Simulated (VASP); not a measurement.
# RaS (P-6m2) in VASP: further runs

Aim: see how the results for RaS move with the level of theory and the settings. Levels: PBE, r2SCAN. Tasks: single point, relaxation of shape and atoms at fixed volume.

Program: VASP 6.6.1. These are calculated values, not measurements. Logs are shortened: lines on timing, memory, paths and dates and some standing lists are left out, and cuts for length are marked.

### Step 1. The cell of the first run

It takes space group P-6m2 (No. 187, hexagonal). Conventional cell: a = 4.711 Å, b = 4.711 Å, c = 4.598 Å, α = 90.00°, β = 90.00°, γ = 120.00°. Ra (site symmetry -6m2) has 6 S at 3.56 Å and 8 Ra at 4.60 to 4.71 Å within 4.8 Å. S (site symmetry -6m2) has 6 Ra at 3.56 Å and 8 S at 4.60 to 4.71 Å within 4.8 Å.

### Step 2. Single point, PBE

The input, INCAR:

```
SYSTEM = RaS
ALGO = Normal
EDIFF = 1E-6
ENCUT = 520
GGA = PE
ISIF = 2
ISMEAR = 0
LASPH = .True.
LCHARG = .False.
LREAL = .False.
LWAVE = .False.
NBANDS = 15
NELM = 100
PREC = Accurate
SIGMA = 0.05
```

The input, KPOINTS:

```
k-points
0
Gamma
  6 6 4
  0 0 0
```

The input, POSCAR:

```
RaS
1.0
    4.7110767075      0.0000000000      0.0000000000
   -2.3555383537      4.0799121079      0.0000000000
    0.0000000000      0.0000000000      4.5977774604
Ra S
1 1
Direct
    0.0000000000      0.0000000000      0.0000000000
    0.6666666667      0.3333333333      0.5000000000
```

Potentials or basis: VASP PAW PBE potentials, release 64 (Ra_sv, S).

The run is started by

```
$ cat potpaw_PBE.64/Ra_sv/POTCAR potpaw_PBE.64/S/POTCAR > POTCAR
$ mpirun -np 1 vasp_std > vasp.out
```

OUTCAR:

```text
SYSTEM = RaS
   EDIFF = 1E-6
   ENCUT = 520
   GGA = PE
   ISIF = 2
   ISMEAR = 0
   LASPH = .True.
   LREAL = .False.
   NELM = 100
   PREC = Accurate

 ion  position               nearest neighbor table
   1  0.000  0.000  0.000-
   2  0.667  0.333  0.500-

  LATTYP: Found a hexagonal cell.
 ALAT       =     4.7110767075
 C/A-ratio  =     0.9759504559

  Lattice vectors:

 A1 = (   4.7110767075,   0.0000000000,   0.0000000000)
 A2 = (  -2.3555383537,   4.0799121079,   0.0000000000)
 A3 = (   0.0000000000,   0.0000000000,   4.5977774604)

Analysis of symmetry for initial positions (statically):
=====================================================================
 Subroutine PRICEL returns:
 Original cell was already a primitive cell.

 Routine SETGRP: Setting up the symmetry group for a
 hexagonal supercell.

 Subroutine GETGRP returns: Found 12 space group operations
 (whereof 12 operations were pure point group operations)
 out of a pool of 24 trial point group operations.

The static configuration has the point symmetry D_3h.

Analysis of symmetry for dynamics (positions and initial velocities):
=====================================================================
 Subroutine PRICEL returns:
 Original cell was already a primitive cell.

 Routine SETGRP: Setting up the symmetry group for a
 hexagonal supercell.

 Subroutine GETGRP returns: Found 12 space group operations
 (whereof 12 operations were pure point group operations)
 out of a pool of 24 trial point group operations.

The dynamic configuration has the point symmetry D_3h.

 Subroutine INISYM returns: Found 12 space group operations
 (whereof 12 operations are pure point group operations),
 and found     1 'primitive' translations

----------------------------------------------------------------------------------------

                                     Primitive cell

  volume of cell :      88.3729

  direct lattice vectors                    reciprocal lattice vectors
     4.711076708  0.000000000  0.000000000     0.212265701  0.122551660  0.000000000
    -2.355538354  4.079912108  0.000000000     0.000000000  0.245103319  0.000000000
     0.000000000  0.000000000  4.597777460     0.000000000  0.000000000  0.217496390

  length of vectors
     4.711076708  4.711076707  4.597777460     0.245103319  0.245103319  0.217496390

  position of ions in fractional coordinates (direct lattice)
     0.000000000  0.000000000  0.000000000
     0.666666667  0.333333333  0.500000000

  ion indices of the primitive-cell ions
   primitive index   ion index
                 1           1
                 2           2

----------------------------------------------------------------------------------------

 KPOINTS: k-points

Automatic generation of k-mesh.
 Grid dimensions read from file:
 generate k-points for:    6    6    4

 Generating k-lattice:

  Cartesian coordinates                     Fractional coordinates (reciprocal lattice)
     0.035377617  0.020425277  0.000000000     0.166666667  0.000000000  0.000000000
     0.000000000  0.040850553  0.000000000     0.000000000  0.166666667  0.000000000
     0.000000000  0.000000000  0.054374098     0.000000000  0.000000000  0.250000000

  Length of vectors
     0.040850553  0.040850553  0.054374098

  Shift w.r.t. Gamma in fractional coordinates (k-lattice)
     0.000000000  0.000000000  0.000000000

 Subroutine IBZKPT returns following result:
 ===========================================

 Found     21 irreducible k-points:

 Following reciprocal coordinates:
            Coordinates               Weight
  0.000000  0.000000  0.000000      1.000000
  0.166667 -0.000000  0.000000      6.000000
  0.333333  0.000000  0.000000      6.000000
  0.500000  0.000000  0.000000      3.000000
  0.166667  0.166667  0.000000      6.000000
  0.333333  0.166667  0.000000     12.000000
[... 13 lines left out ...]
  0.333333  0.166667  0.500000     12.000000
  0.333333  0.333333  0.500000      2.000000
   k-points           NKPTS =     21   k-points in BZ     NKDIM =     21   number of bands    NBANDS=     15
   number of dos      NEDOS =    301   number of ions     NIONS =      2
   total plane-waves  NPLWV =  46656
   dimension x,y,z NGX =    36 NGY =   36 NGZ =   36
   dimension x,y,z NGXF=    72 NGYF=   72 NGZF=   72
   ions per type =               1   1
   NGX,Y,Z   is equivalent  to a cutoff of  12.70, 12.70, 13.02 a.u.
   NGXF,Y,Z  is equivalent  to a cutoff of  25.41, 25.41, 26.03 a.u.
 SYSTEM =  RaS
   PREC   = accura    normal or accurate (medium, high low for compatibility)
   ISTART =      0    job   : 0-new  1-cont  2-samecut
   ICHARG =      2    charge: 1-file 2-atom 10-const
   ISPIN  =      1    spin polarized calculation?
   LNONCOLLINEAR =      F non collinear calculations
   LSORBIT =      F    spin-orbit coupling
   LASPH  =      T    aspherical Exc in radial PAW
   ENCUT  =  520.0 eV  38.22 Ry    6.18 a.u.   8.76  8.76  8.55*2*pi/ulx,y,z
   NELM   =    100;   NELMIN=  2; NELMDL= -5     # of ELM steps
   EDIFF  = 0.1E-05   stopping-criterion for ELM
   LREAL  =      F    real-space projection
   EDIFFG = 0.1E-04   stopping-criterion for IOM
   NSW    =      0    number of steps for IOM
   IBRION =     -1    ionic relax: 0-MD 1-quasi-New 2-CG
   NFREE  =      0    steps in history (QN), initial steepest desc. (CG)
   ISIF   =      2    stress and relaxation
   ISYM   =      2    0-nonsym 1-usesym 2-fastsym
   POTIM  = 0.5000    time-step for ionic-motion
   TEBEG  =    0.0;   TEEND  =   0.0 temperature during run
   PSTRESS=    0.0 pullay stress
   NELECT =      16.0000    total number of electrons
   NUPDOWN=      -1.0000    fix difference up-down
   EMIN   =  10.00;   EMAX   =-10.00  energy-range for DOS
   EFERMI =   0.00;   METHOD = LEGACY
   ISMEAR =     0;   SIGMA  =   0.05  broadening in eV -4-tet -1-fermi 0-gaus
   EFERMI_NEDOS =   21; number of points for ismear=-14 and -15
   IALGO  =     38    algorithm
   IMIX   =      4    mixing-type and parameters
     AMIX     =   0.40;   BMIX     =  1.00
     AMIX_MAG =   1.60;   BMIX_MAG =  1.00
  volume/ion in A,a.u.               =      44.19       298.18
  Fermi-wavevector in a.u.,A,eV,Ry     =   0.926137  1.750145 11.670119  0.857730
  Thomas-Fermi vector in A             =   2.052067
   LORBIT       =      0    0 simple, 1 ext, 2 COOP (PROOUT), +10 PAW based schemes
   GGA     = PE    functional components
   LHFCALC =     F    Hartree Fock is set to
   AEXX    =    0.0000 exact exchange contribution
   IVDW    =     0    specifies the selected vdW correction
   LEPSILON=     F    determine dielectric tensor
   LRPA    =     F    only Hartree local field effects (RPA)
 non-spin polarized calculation
 Gauss-broadening in eV      SIGMA  =   0.05
  energy-cutoff  :      520.00
  volume of cell :       88.37
 maximum number of plane-waves:      2409
 NGX is ok and might be reduce to    36
   NGX = 17   NGY = 17   NGZ = 17

 number of electron      15.9999999 magnetization

 Free energy of the ion-electron system (eV)
  ---------------------------------------------------
  ext. energy  EPLUGINS =         0.00000000
  ---------------------------------------------------
  free energy    TOTEN  =        -8.72312014 eV

  energy without entropy =       -8.72312014  energy(sigma->0) =       -8.72312014

 E-fermi :   1.5963     XC(G=0):  -7.7646

 val. band max:        1.2845981537   @ k =   0.0000   0.0000   0.0000
 cond. band min:       2.8221233755   @ k =   0.0000   0.0000   0.0000
 fundamental gap:      1.5375252219
 Fermi energy:         1.5962724802

 k-point     1 :       0.0000    0.0000    0.0000
  band No.  band energies     occupation
      1     -27.7768      2.00000
      2      -9.3624      2.00000
      3      -9.3624      2.00000
      4      -9.2607      2.00000
      5      -8.7016      2.00000
      6       1.1756      2.00000
      7       1.1756      2.00000
      8       1.2846      2.00000
      9       2.8221      0.00000
     10       4.2979      0.00000
     11       6.4474      0.00000
     12       6.4474      0.00000
     13       7.7736      0.00000
     14       7.7736      0.00000
     15       8.2646      0.00000

 k-point     2 :       0.1667   -0.0000    0.0000
  band No.  band energies     occupation
      1     -27.7736      2.00000
      2      -9.5892      2.00000
      3      -9.3852      2.00000
      4      -9.2454      2.00000
      5      -8.5025      2.00000
      6       0.7215      2.00000
      7       1.1751      2.00000
      8       1.2083      2.00000
      9       3.4830      0.00000
     10       4.7345      0.00000
     11       5.7760      0.00000
     12       6.6683      0.00000
     13       7.5515      0.00000
     14       7.7044      0.00000
     15       8.9777      0.00000

 k-point     3 :       0.3333    0.0000    0.0000
  band No.  band energies     occupation
      1     -27.7674      2.00000
      2      -9.8886      2.00000
      3      -9.4302      2.00000
      4      -9.2143      2.00000
      5      -8.2573      2.00000
      6       0.1970      2.00000
      7       0.9701      2.00000
      8       1.2600      2.00000
      9       4.1308      0.00000
     10       5.4041      0.00000
     11       5.9394      0.00000
     12       7.2233      0.00000
     13       7.3170      0.00000
     14       7.3995      0.00000
     15       9.2137      0.00000
[... 289 lines left out ...]
 k-point    20 :       0.3333    0.1667    0.5000
  band No.  band energies     occupation
      1     -27.7562      2.00000
      2      -9.6450      2.00000
      3      -9.5789      2.00000
      4      -9.4595      2.00000
      5      -8.4405      2.00000
      6       0.4016      2.00000
      7       0.4287      2.00000
      8       1.1103      2.00000
      9       4.6402      0.00000
     10       6.1240      0.00000
     11       7.1749      0.00000
     12       7.7573      0.00000
     13       8.3272      0.00000
     14       8.6885      0.00000
     15       9.1348      0.00000

 k-point    21 :       0.3333    0.3333    0.5000
  band No.  band energies     occupation
      1     -27.7547      2.00000
      2      -9.5972      2.00000
      3      -9.5642      2.00000
      4      -9.4955      2.00000
      5      -8.5326      2.00000
      6       0.2320      2.00000
      7       0.5221      2.00000
      8       1.2158      2.00000
      9       5.2059      0.00000
     10       6.4361      0.00000
     11       6.6494      0.00000
     12       7.3131      0.00000
     13       7.9988      0.00000
     14       9.1133      0.00000
     15       9.1657      0.00000

------------------------ aborting loop because EDIFF is reached ----------------------------------------

  FORCE on cell =-STRESS in cart. coord.  units (eV):
  Direction    XX          YY          ZZ          XY          YZ          ZX
  --------------------------------------------------------------------------------------
  -------------------------------------------------------------------------------------
  Total       -1.7752163     -1.7752163     -4.8177876     -0.0000000      0.0000000      0.0000000
  in kB      -32.1842164    -32.1842164    -87.3452515     -0.0000000      0.0000000      0.0000000
  external PRESSURE =     -50.5712281 kB  Pullay stress =       0.0000000 kB

 VOLUME and BASIS-vectors are now :
 -----------------------------------------------------------------------------
  energy-cutoff  :      520.00
  volume of cell :       88.37
      direct lattice vectors                 reciprocal lattice vectors
     4.711076708  0.000000000  0.000000000     0.212265701  0.122551660  0.000000000
    -2.355538354  4.079912108  0.000000000     0.000000000  0.245103319  0.000000000
     0.000000000  0.000000000  4.597777460     0.000000000  0.000000000  0.217496390

 POSITION                                       TOTAL-FORCE (eV/Angst)
 -----------------------------------------------------------------------------------
      0.00000      0.00000      0.00000        -0.000000     -0.000000      0.000000
      2.35554      1.35997      2.29889         0.000000      0.000000      0.000000
 -----------------------------------------------------------------------------------
    total drift:                               -0.000000      0.000000      0.000000

  FREE ENERGIE OF THE ION-ELECTRON SYSTEM (eV)
  ---------------------------------------------------
  free  energy   TOTEN  =        -8.7231201379 eV

  energy  without entropy=       -8.7231201379  energy(sigma->0) =       -8.72312014
```

Run time: 19 s. Hardware: 1 thread of AMD EPYC 9R45 (Zen 5), shared host; peak memory 0.19 GiB.

Results:

* Free energy: -8.7231 eV
* Pressure: -5.1 GPa
* Band gap on the k mesh: 1.54 eV

Caveat: the stress differs along the axes, from -9 to -3 GPa; spin-orbit coupling is left out, which moves the levels of the heavy elements.

### Step 3. Single point, r2SCAN

This run uses another cell than the first one, of 35.64 Å³/atom.

The input, POSCAR:

```
RaS
1.0
    4.4847563236      0.0000000000      0.0000000000
   -2.2423781618      3.8839129060      0.0000000000
    0.0000000000      0.0000000000      4.0919199607
Ra S
1 1
Direct
    0.0000000000      0.0000000000      0.0000000000
    0.6666666667      0.3333333333      0.5000000000
```

The input, INCAR.step1:

```
SYSTEM = RaS
ALGO = Normal ; EDIFF = 1E-4
ENCUT = 520 ; GGA = PE
ISMEAR = -5 ; LASPH = .TRUE.
LCHARG = .FALSE. ; LREAL = .FALSE.
LWAVE = .TRUE. ; NELM = 60
PREC = Accurate ; SIGMA = 0.05
```

The input, INCAR.step2:

```
SYSTEM = RaS
ALGO = Normal ; EDIFF = 1E-6
ENCUT = 520 ; ISIF = 2
ISMEAR = 0 ; ISTART = 1
LASPH = .TRUE. ; LCHARG = .FALSE.
LMIXTAU = .TRUE. ; LORBIT = 11
LREAL = .FALSE. ; LWAVE = .FALSE.
METAGGA = R2SCAN ; NELM = 60
PREC = Accurate ; SIGMA = 0.05
```

The input, KPOINTS:

```
k-points
0
G
  6 6 6
  0 0 0
```

Potentials or basis: VASP PAW PBE potentials, release 64 (Ra_sv, S).

The run is started by

```
$ cat potpaw_PBE.64/Ra_sv/POTCAR potpaw_PBE.64/S/POTCAR > POTCAR
$ cp INCAR.step1 INCAR
$ mpirun -np 1 vasp_std > vasp.out
$ cp INCAR.step2 INCAR
$ mpirun -np 1 vasp_std > vasp.out
```

It took 78 s on 1 thread of AMD EPYC 9R45 (Zen 5), shared host; peak memory 0.19 GiB.

It converged, with:

| Property | Result |
| --- | --- |
| Free energy | -76.7500 eV |
| Pressure | 0.0 GPa |
| Band gap on the k mesh | 2.44 eV |
| Valence electrons inside the program's atomic spheres | Ra 7.54; S 3.75 |

Levels at points of the mesh, in eV from the valence-band top:
| k point | band 6 | band 7 | band 8 | band 9 | band 10 | band 11 |
| --- | --- | --- | --- | --- | --- | --- |
| (0.00, 0.00, 0.00) | -0.72 | -0.72 | 0.00 | 2.44 | 3.11 | 6.28 |
| (0.50, 0.00, 0.00) | -1.89 | -0.65 | -0.37 | 2.82 | 5.98 | 6.66 |
| (0.00, 0.00, 0.50) | -2.37 | -0.69 | -0.69 | 4.79 | 4.79 | 4.85 |
| (0.50, 0.00, 0.50) | -1.40 | -1.16 | -1.01 | 4.12 | 5.46 | 8.18 |

Caveat: the PAW data sets were made with another functional, which shifts forces and pressure a little; spin-orbit coupling is left out, which moves the levels of the heavy elements. A k mesh can miss the band edges.

### Step 4. Single point, PBE (40.64 Å³/atom)

This run uses another cell than the first one, of 40.64 Å³/atom.

The input, INCAR:

```
ALGO = Normal
EDIFF = 1E-7
ENCUT = 520
GGA = PE
ISIF = 2
ISMEAR = 0
LASPH = T
LCHARG = F
LREAL = F
LWAVE = F
NBANDS = 15
NELM = 60
PREC = Accurate
SIGMA = 0.05
```

The input, KPOINTS:

```
k-points
0
Gamma
  6 6 4
```

The input, POSCAR:

```
RaS
1.0
    4.7169458280      0.0000000000      0.0000000000
   -2.3584729140      4.0849949153      0.0000000000
    0.0000000000      0.0000000000      4.2180526182
Ra S
1 1
Direct
    0.0000000000      0.0000000000      0.0000000000
    0.6666666667      0.3333333333      0.5000000000
```

The run is started by

```
$ cat potpaw_PBE.64/Ra_sv/POTCAR potpaw_PBE.64/S/POTCAR > POTCAR
$ mpirun -np 1 vasp_std > vasp.out
```

It took 18 s on 1 thread of AMD EPYC 9R45 (Zen 5), shared host; peak memory 0.18 GiB.

It converged, with:

```yaml
Free_energy: -8.9958 eV
Pressure: -3.5 GPa
Band_gap_on_the_k_mesh: 1.80 eV
```

Stress tensor (GPa, compression positive):
```
-3.61  0.00  0.00
 0.00 -3.61  0.00
 0.00  0.00 -3.17
```

Levels at points of the mesh, in eV from the valence-band top:
| k point | band 4 | band 5 | band 6 | band 7 | band 8 | band 9 | band 10 | band 11 | band 12 | band 13 |
| --- | --- | --- | --- | --- | --- | --- | --- | --- | --- | --- |
| (0.00, 0.00, 0.00) | -10.41 | -10.39 | -0.63 | -0.63 | 0.00 | 1.80 | 2.50 | 5.39 | 5.39 | 6.78 |
| (0.50, 0.00, 0.00) | -10.35 | -9.50 | -1.71 | -0.43 | -0.38 | 2.52 | 4.78 | 5.62 | 6.12 | 6.29 |
| (0.00, 0.00, 0.50) | -10.49 | -9.30 | -2.10 | -0.57 | -0.57 | 4.19 | 4.19 | 4.26 | 4.79 | 4.79 |
| (0.50, 0.00, 0.50) | -10.58 | -10.03 | -1.27 | -0.96 | -0.91 | 3.50 | 4.54 | 6.80 | 6.98 | 7.24 |

Caveat: the cell stands under tension; spin-orbit coupling is left out, which moves the levels of the heavy elements.

### Step 5. Relaxation of shape and atoms at fixed volume, PBE (40.64 Å³/atom)

This run uses another cell than the first one, of 40.64 Å³/atom.

The input, INCAR:

```
SYSTEM = RaS
  PREC = Accurate
  ENCUT = 600
  EDIFF = 1E-7
  ISMEAR = 0
  SIGMA = 0.05
  LREAL = .False.
  LASPH = .True.
  NELM = 100
  ALGO = Fast
  ISIF = 4
  LWAVE = .False.
  LCHARG = .False.
  GGA = PE
  IBRION = 2
  NSW = 60
  EDIFFG = -0.04
```

The input, KPOINTS:

```
regular mesh
0
Gamma
  6 6 4
  0 0 0
```

POSCAR is that of step 4.

The run is started by

```
$ cat potpaw_PBE.64/Ra_sv/POTCAR potpaw_PBE.64/S/POTCAR > POTCAR
$ mpirun -np 1 vasp_std > vasp.out
```

Wall time 44 s (1 thread of AMD EPYC 9R45 (Zen 5), shared host); peak memory 0.23 GiB.

The run converged. Its results:

```yaml
Free_energy: -8.9958 eV
Energy_gained_by_relaxing: 0.2 meV/atom
Ionic_steps: 2
Pressure_after_relaxing: -3.5 GPa
Band_gap_on_the_k_mesh: 1.81 eV
```

Stress tensor (GPa, compression positive):
```
-3.52  0.00  0.00
 0.00 -3.52  0.00
 0.00  0.00 -3.44
```

The path:
```csv
step,energy change (eV),largest force (eV/Å),pressure (GPa),volume (Å³)
1,0.0000,0.0000,-3.47,81.28
2,-0.0005,0.0000,-3.49,81.28
```

Final structure:
```xyz
2
Lattice="4.7085 0.0000 0.0000 -2.3543 4.0777 0.0000 0.0000 0.0000 4.2332" Properties=species:S:1:pos:R:3 pbc="T T T"
Ra    4.7085    0.0000    0.0000
S     2.3543    1.3592    2.1166
```

Levels at points of the mesh, in eV from the valence-band top:
| k point | band 4 | band 5 | band 6 | band 7 | band 8 | band 9 | band 10 | band 11 | band 12 |
| --- | --- | --- | --- | --- | --- | --- | --- | --- | --- |
| (0.00, 0.00, 0.00) | -10.40 | -10.37 | -0.60 | -0.60 | 0.00 | 1.81 | 2.54 | 5.39 | 5.39 |
| (0.50, 0.00, 0.00) | -10.33 | -9.49 | -1.69 | -0.44 | -0.36 | 2.53 | 4.81 | 5.63 | 6.12 |
| (0.00, 0.00, 0.50) | -10.48 | -9.27 | -2.08 | -0.54 | -0.54 | 4.20 | 4.20 | 4.26 | 4.83 |
| (0.50, 0.00, 0.50) | -10.56 | -10.02 | -1.26 | -0.93 | -0.89 | 3.50 | 4.56 | 6.84 | 7.01 |

Caveat: spin-orbit coupling is left out, which moves the levels of the heavy elements.

### Step 6. The runs side by side

```tsv
task	level	cell	k mesh	cutoff (eV)	gap on the mesh (eV)	pressure (GPa)
single point	PBE	a = 4.711, b = 4.711, c = 4.598 Å, angles 90.0, 90.0, 120.0°, 2 atoms	6 × 6 × 4	520	1.54	-5.1
single point	r2SCAN	a = 4.485, b = 4.485, c = 4.092 Å, angles 90.0, 90.0, 120.0°, 2 atoms	6 × 6 × 6	520	2.44	0.0
single point	PBE	a = 4.717, b = 4.717, c = 4.218 Å, angles 90.0, 90.0, 120.0°, 2 atoms	6 × 6 × 4	520	1.80	-3.5
relaxation of shape and atoms at fixed volume	PBE	relaxed from a = 4.717, b = 4.717, c = 4.218 Å, angles 90.0, 90.0, 120.0°, 2 atoms	6 × 6 × 4	600	1.81	-3.5
```

Alike in all rows: potentials or basis VASP PAW PBE potentials, release 64 (Ra_sv, S); no spin polarisation; smearing gaussian 0.05 eV.

Caveats: spin-orbit coupling is left out, which moves the levels of the heavy elements; the stress differs along the axes, from -9 to -3 GPa (at least some runs); the PAW data sets were made with another functional, which shifts forces and pressure a little (at least some runs); the cell stands under tension (at least some runs).

Absolute energies hang on the potentials; compare differences alone.
